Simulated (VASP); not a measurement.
# Be2ZnSe (Cmmm) in VASP: single point with PBE

Aim: the single point of Be2ZnSe with PBE.

All numbers are computed with VASP 6.6.1; they aren't measurements. Logs are shortened: lines on timing, memory, paths and dates and some standing lists are left out, and cuts for length are marked.

## (1) The cell of the first run

The structure is orthorhombic, space group Cmmm (No. 65). The conventional cell has a = 5.693 Å, b = 7.662 Å, c = 2.837 Å, α = 90.00°, β = 90.00°, γ = 90.00°. Be (site symmetry m2m) has 2 Se at 2.33 Å and 2 Zn at 2.44 Å and 4 Be at 2.84 to 2.85 Å within 3.1 Å. Zn (site symmetry mmm) has 4 Be at 2.44 Å and 2 Zn at 2.84 Å and 2 Se at 2.85 Å within 3.2 Å. Within 3.1 Å of Se (site symmetry mmm) lie 4 Be at 2.33 Å and 2 Se at 2.84 Å and 2 Zn at 2.85 Å.

The cell was generated, and may not be a known phase.

## (2) Single point, PBE

Input file INCAR:

```
SYSTEM = Be2ZnSe
ALGO = Normal
EDIFF = 1E-6
ENCUT = 600
GGA = PE
GGA_COMPAT = .False.
ISIF = 2
ISMEAR = 0
LASPH = .True.
LCHARG = .True.
LELF = .True.
LREAL = .False.
LVHAR = .True.
LWAVE = .False.
NBANDS = 19
NELM = 120
PREC = Accurate
SIGMA = 0.2
```

Input file KPOINTS:

```
k-points
0
Gamma
  5 5 6
  0 0 0
```

Input file POSCAR:

```
Be2ZnSe
1.0
    2.8466170182     -3.8310655377      0.0000000000
    2.8466170182      3.8310655377      0.0000000000
    0.0000000000      0.0000000000      2.8374111125
Be Zn Se
2 1 1
Direct
    0.7589314758      0.2410685242      0.5000000000
    0.2410685242      0.7589314758      0.5000000000
    0.5000000000      0.5000000000      0.0000000000
    0.0000000000      0.0000000000      0.0000000000
```

Potentials or basis: VASP PAW PBE potentials, release 64 (Be, Zn, Se).

Command:

```
cat potpaw_PBE.64/Be/POTCAR potpaw_PBE.64/Zn/POTCAR potpaw_PBE.64/Se/POTCAR > POTCAR
mpirun -np 1 vasp_std > vasp.out
```

OUTCAR:

```text
SYSTEM = Be2ZnSe
   EDIFF = 1E-6
   ENCUT = 600
   GGA = PE
   ISIF = 2
   ISMEAR = 0
   LASPH = .True.
   LREAL = .False.
   NELM = 120
   PREC = Accurate

 ion  position               nearest neighbor table
   1  0.759  0.241  0.500-   4 2.33   4 2.33   3 2.44   3 2.44
   2  0.241  0.759  0.500-   4 2.33   4 2.33   3 2.44   3 2.44
   3  0.500  0.500  0.000-   1 2.44   2 2.44   1 2.44   2 2.44   4 2.85   4 2.85
   4  0.000  0.000  0.000-   1 2.33   2 2.33   1 2.33   2 2.33   3 2.85   3 2.85

  LATTYP: Found a base centered orthorhombic cell.
 ALAT       =     5.6932340364
 B/A-ratio  =     1.3458310385
 C/A-ratio  =     0.4983830094

  Lattice vectors:

 A1 = (   2.8466170182,  -3.8310655377,   0.0000000000)
 A2 = (   2.8466170182,   3.8310655377,   0.0000000000)
 A3 = (   0.0000000000,   0.0000000000,   2.8374111125)

Analysis of symmetry for initial positions (statically):
=====================================================================
 Subroutine PRICEL returns:
 Original cell was already a primitive cell.

 Routine SETGRP: Setting up the symmetry group for a
 base centered orthorhombic supercell.

 Subroutine GETGRP returns: Found  8 space group operations
 (whereof  8 operations were pure point group operations)
 out of a pool of  8 trial point group operations.

The static configuration has the point symmetry D_2h.

Analysis of symmetry for dynamics (positions and initial velocities):
=====================================================================
 Subroutine PRICEL returns:
 Original cell was already a primitive cell.

 Routine SETGRP: Setting up the symmetry group for a
 base centered orthorhombic supercell.

 Subroutine GETGRP returns: Found  8 space group operations
 (whereof  8 operations were pure point group operations)
 out of a pool of  8 trial point group operations.

The dynamic configuration has the point symmetry D_2h.

 Subroutine INISYM returns: Found  8 space group operations
 (whereof  8 operations are pure point group operations),
 and found     1 'primitive' translations

----------------------------------------------------------------------------------------

                                     Primitive cell

  volume of cell :      61.8872

  direct lattice vectors                    reciprocal lattice vectors
     2.846617018 -3.831065538  0.000000000     0.175647092 -0.130511993  0.000000000
     2.846617018  3.831065538  0.000000000     0.175647092  0.130511993  0.000000000
     0.000000000  0.000000000  2.837411112     0.000000000  0.000000000  0.352433948

  length of vectors
     4.772870374  4.772870374  2.837411112     0.218827058  0.218827058  0.352433948

  position of ions in fractional coordinates (direct lattice)
     0.758931476  0.241068524  0.500000000
     0.241068524  0.758931476  0.500000000
     0.500000000  0.500000000  0.000000000
     0.000000000  0.000000000  0.000000000

  ion indices of the primitive-cell ions
   primitive index   ion index
                 1           1
                 2           2
                 3           3
                 4           4

----------------------------------------------------------------------------------------

 KPOINTS: k-points

Automatic generation of k-mesh.
 Grid dimensions read from file:
 generate k-points for:    5    5    6

 Generating k-lattice:

  Cartesian coordinates                     Fractional coordinates (reciprocal lattice)
     0.035129418 -0.026102399  0.000000000     0.200000000 -0.000000000  0.000000000
     0.035129418  0.026102399  0.000000000    -0.000000000  0.200000000  0.000000000
     0.000000000  0.000000000  0.058738991     0.000000000  0.000000000  0.166666667

  Length of vectors
     0.043765412  0.043765412  0.058738991

  Shift w.r.t. Gamma in fractional coordinates (k-lattice)
     0.000000000  0.000000000  0.000000000

 Subroutine IBZKPT returns following result:
 ===========================================

 Found     36 irreducible k-points:

 Following reciprocal coordinates:
            Coordinates               Weight
  0.000000  0.000000  0.000000      1.000000
  0.200000 -0.000000  0.000000      4.000000
  0.400000 -0.000000  0.000000      4.000000
  0.200000  0.200000  0.000000      2.000000
  0.400000  0.200000  0.000000      4.000000
 -0.400000  0.200000  0.000000      4.000000
[... 16 lines left out ...]
  0.400000  0.200000  0.333333      8.000000
 -0.400000  0.200000  0.333333      8.000000
 [... further k-points ...]
   k-points           NKPTS =     36   k-points in BZ     NKDIM =     36   number of bands    NBANDS=     19
   number of dos      NEDOS =    301   number of ions     NIONS =      4
   total plane-waves  NPLWV =  38400
   dimension x,y,z NGX =    40 NGY =   40 NGZ =   24
   dimension x,y,z NGXF=    80 NGYF=   80 NGZF=   48
   ions per type =               2   1   1
   NGX,Y,Z   is equivalent  to a cutoff of  13.93, 13.93, 14.06 a.u.
   NGXF,Y,Z  is equivalent  to a cutoff of  27.87, 27.87, 28.12 a.u.
 SYSTEM =  Be2ZnSe
   PREC   = accura    normal or accurate (medium, high low for compatibility)
   ISTART =      0    job   : 0-new  1-cont  2-samecut
   ICHARG =      2    charge: 1-file 2-atom 10-const
   ISPIN  =      1    spin polarized calculation?
   LNONCOLLINEAR =      F non collinear calculations
   LSORBIT =      F    spin-orbit coupling
   LASPH  =      T    aspherical Exc in radial PAW
   ENCUT  =  600.0 eV  44.10 Ry    6.64 a.u.   9.53  9.53  5.67*2*pi/ulx,y,z
   NELM   =    120;   NELMIN=  2; NELMDL= -5     # of ELM steps
   EDIFF  = 0.1E-05   stopping-criterion for ELM
   LREAL  =      F    real-space projection
   EDIFFG = 0.1E-04   stopping-criterion for IOM
   NSW    =      0    number of steps for IOM
   IBRION =     -1    ionic relax: 0-MD 1-quasi-New 2-CG
   NFREE  =      0    steps in history (QN), initial steepest desc. (CG)
   ISIF   =      2    stress and relaxation
   ISYM   =      2    0-nonsym 1-usesym 2-fastsym
   POTIM  = 0.5000    time-step for ionic-motion
   TEBEG  =    0.0;   TEEND  =   0.0 temperature during run
   PSTRESS=    0.0 pullay stress
   NELECT =      22.0000    total number of electrons
   NUPDOWN=      -1.0000    fix difference up-down
   EMIN   =  10.00;   EMAX   =-10.00  energy-range for DOS
   EFERMI =   0.00;   METHOD = LEGACY
   ISMEAR =     0;   SIGMA  =   0.20  broadening in eV -4-tet -1-fermi 0-gaus
   EFERMI_NEDOS =   21; number of points for ismear=-14 and -15
   IALGO  =     38    algorithm
   IMIX   =      4    mixing-type and parameters
     AMIX     =   0.40;   BMIX     =  1.00
     AMIX_MAG =   1.60;   BMIX_MAG =  1.00
  volume/ion in A,a.u.               =      15.47       104.41
  Fermi-wavevector in a.u.,A,eV,Ry     =   1.159708  2.191531 18.298793  1.344923
  Thomas-Fermi vector in A             =   2.296298
   LORBIT       =      0    0 simple, 1 ext, 2 COOP (PROOUT), +10 PAW based schemes
   GGA     = PE    functional components
   LHFCALC =     F    Hartree Fock is set to
   AEXX    =    0.0000 exact exchange contribution
   IVDW    =     0    specifies the selected vdW correction
   LEPSILON=     F    determine dielectric tensor
   LRPA    =     F    only Hartree local field effects (RPA)
 non-spin polarized calculation
 Gauss-broadening in eV      SIGMA  =   0.20
  energy-cutoff  :      600.00
  volume of cell :       61.89
 maximum number of plane-waves:      2084
 NGX is ok and might be reduce to    40
   NGX = 19   NGY = 19   NGZ = 11

 number of electron      21.9999997 magnetization

 Free energy of the ion-electron system (eV)
  ---------------------------------------------------
  ext. energy  EPLUGINS =         0.00000000
  ---------------------------------------------------
  free energy    TOTEN  =       -10.30971893 eV

  energy without entropy =      -10.28963002  energy(sigma->0) =      -10.29967447

 E-fermi :   4.2181     XC(G=0): -10.0250

 val. band max:        4.2031540587   @ k =   0.4000   0.4000   0.3333
 cond. band min:       4.2239603015   @ k =   0.0000   0.0000   0.3333
 fundamental gap:      0.0208062428
 Fermi energy:         4.2181121165

 k-point     1 :       0.0000    0.0000    0.0000
  band No.  band energies     occupation
      1     -11.3067      2.00000
      2      -3.4691      2.00000
      3      -3.1290      2.00000
      4      -3.0263      2.00000
      5      -2.8026      2.00000
      6      -2.7262      2.00000
[... 11 lines left out ...]
     18      13.6239      0.00000
     19      14.5715      0.00000

 k-point     2 :       0.2000   -0.0000    0.0000
  band No.  band energies     occupation
      1     -11.2618      2.00000
      2      -3.5607      2.00000
      3      -3.2180      2.00000
      4      -3.0532      2.00000
      5      -2.8035      2.00000
      6      -2.7273      2.00000
[... 11 lines left out ...]
     18      12.9772      0.00000
     19      14.4012      0.00000

 k-point     3 :       0.4000   -0.0000    0.0000
  band No.  band energies     occupation
      1     -11.1857      2.00000
      2      -3.9941      2.00000
      3      -3.3093      2.00000
      4      -3.1492      2.00000
      5      -2.8912      2.00000
      6      -2.8051      2.00000
[... 11 lines left out ...]
     18      12.7874      0.00000
     19      13.4413      0.00000

 k-point     4 :       0.2000    0.2000    0.0000
  band No.  band energies     occupation
      1     -11.2074      2.00000
      2      -3.5513      2.00000
      3      -3.2565      2.00000
      4      -3.1468      2.00000
      5      -3.0649      2.00000
      6      -2.8043      2.00000
[... 11 lines left out ...]
     18      12.4059      0.00000
     19      14.1101      0.00000

 k-point     5 :       0.4000    0.2000    0.0000
  band No.  band energies     occupation
      1     -11.1537      2.00000
      2      -3.8483      2.00000
      3      -3.3346      2.00000
      4      -3.1684      2.00000
      5      -2.9317      2.00000
      6      -2.8058      2.00000
[... 11 lines left out ...]
     18      12.8560      0.00000
     19      13.3116      0.00000

 k-point     6 :      -0.4000    0.2000    0.0000
  band No.  band energies     occupation
      1     -11.1772      2.00000
      2      -3.8496      2.00000
      3      -3.3094      2.00000
      4      -3.0296      2.00000
      5      -2.8298      2.00000
      6      -2.8060      2.00000
[... 11 lines left out ...]
     18      12.2834      0.00000
     19      13.4853      0.00000

 k-point     7 :      -0.2000    0.2000    0.0000
  band No.  band energies     occupation
      1     -11.2439      2.00000
      2      -3.6417      2.00000
      3      -3.2612      2.00000
      4      -3.0025      2.00000
      5      -2.8045      2.00000
      6      -2.7267      2.00000
[... 11 lines left out ...]
     18      12.9680      0.00000
     19      13.5357      0.00000

 k-point     8 :       0.4000    0.4000    0.0000
  band No.  band energies     occupation
      1     -11.1245      2.00000
      2      -3.6376      2.00000
      3      -3.4208      2.00000
      4      -3.0444      2.00000
      5      -2.8652      2.00000
      6      -2.8072      2.00000
[... 256 lines left out ...]
 k-point    20 :       0.2000   -0.0000    0.3333
  band No.  band energies     occupation
      1      -9.7410      2.00000
      2      -3.1781      2.00000
      3      -3.0664      2.00000
      4      -3.0228      2.00000
      5      -2.9293      2.00000
      6      -2.8270      2.00000
[... 11 lines left out ...]
     18      10.4524      0.00000
     19      12.2002      0.00000

 k-point    21 :       0.4000   -0.0000    0.3333
  band No.  band energies     occupation
      1      -9.6656      2.00000
      2      -3.1947      2.00000
      3      -3.1225      2.00000
      4      -3.0537      2.00000
      5      -2.9869      2.00000
      6      -2.8554      2.00000
[... 11 lines left out ...]
     18      11.3056      0.00000
     19      12.5989      0.00000

 k-point    22 :       0.2000    0.2000    0.3333
  band No.  band energies     occupation
      1      -9.6876      2.00000
      2      -3.1898      2.00000
      3      -3.0585      2.00000
      4      -3.0458      2.00000
      5      -2.9520      2.00000
      6      -2.8632      2.00000
[... 11 lines left out ...]
     18      11.2636      0.00000
     19      12.0859      0.00000

 k-point    23 :       0.4000    0.2000    0.3333
  band No.  band energies     occupation
      1      -9.6348      2.00000
      2      -3.2195      2.00000
      3      -3.0818      2.00000
      4      -3.0393      2.00000
      5      -2.9688      2.00000
      6      -2.8595      2.00000
[... 11 lines left out ...]
     18      10.7993      0.00000
     19      12.8230      0.00000

 k-point    24 :      -0.4000    0.2000    0.3333
  band No.  band energies     occupation
      1      -9.6578      2.00000
      2      -3.2337      2.00000
      3      -3.0850      2.00000
      4      -3.0430      2.00000
      5      -2.9071      2.00000
      6      -2.8314      2.00000
[... 11 lines left out ...]
     18      11.2913      0.00000
     19      11.7011      0.00000

 [... further k-points ...]

------------------------ aborting loop because EDIFF is reached ----------------------------------------

  FORCE on cell =-STRESS in cart. coord.  units (eV):
  Direction    XX          YY          ZZ          XY          YZ          ZX
  --------------------------------------------------------------------------------------
  -------------------------------------------------------------------------------------
  Total        0.3267867      0.0187761      0.0754846      0.0000000      0.0000000      0.0000000
  in kB        8.4600715      0.4860881      1.9541964      0.0000000      0.0000000      0.0000000
  external PRESSURE =       3.6334520 kB  Pullay stress =       0.0000000 kB

 VOLUME and BASIS-vectors are now :
 -----------------------------------------------------------------------------
  energy-cutoff  :      600.00
  volume of cell :       61.89
      direct lattice vectors                 reciprocal lattice vectors
     2.846617018 -3.831065538  0.000000000     0.175647092 -0.130511993  0.000000000
     2.846617018  3.831065538  0.000000000     0.175647092  0.130511993  0.000000000
     0.000000000  0.000000000  2.837411112     0.000000000  0.000000000  0.352433948

 POSITION                                       TOTAL-FORCE (eV/Angst)
 -----------------------------------------------------------------------------------
      2.84662     -1.98397      1.41871         0.000000     -0.042506     -0.000000
      2.84662      1.98397      1.41871         0.000000      0.042506      0.000000
      2.84662      0.00000      0.00000         0.000000     -0.000000     -0.000000
      0.00000      0.00000      0.00000        -0.000000     -0.000000     -0.000000
 -----------------------------------------------------------------------------------
    total drift:                               -0.000000     -0.000000     -0.000000

  FREE ENERGIE OF THE ION-ELECTRON SYSTEM (eV)
  ---------------------------------------------------
  free  energy   TOTEN  =       -10.3097189313 eV

  energy  without entropy=      -10.2896300186  energy(sigma->0) =      -10.29967447
```

Run time: 39 s. Hardware: 1 thread of Intel Xeon (Emerald Rapids), shared host; peak memory 0.22 GiB.

Results:

```
Free energy            : -10.3097 eV
Pressure               : 0.4 GPa
Largest force          : 0.043 eV/Å
Band gap on the k mesh : zero (bands 11 and 12 overlap by 2.14 eV)
```

Forces on the atoms (eV/Å):
```
Be   0.000 -0.043  0.000
Be   0.000  0.043  0.000
Zn   0.000  0.000  0.000
Se   0.000  0.000  0.000
```

Caveat: the k points lie up to 0.37 Å⁻¹ apart, too coarse for converged energies and pressures of a metal.

The gap in the log of VASP goes by the Fermi energy; the results here count the filled bands.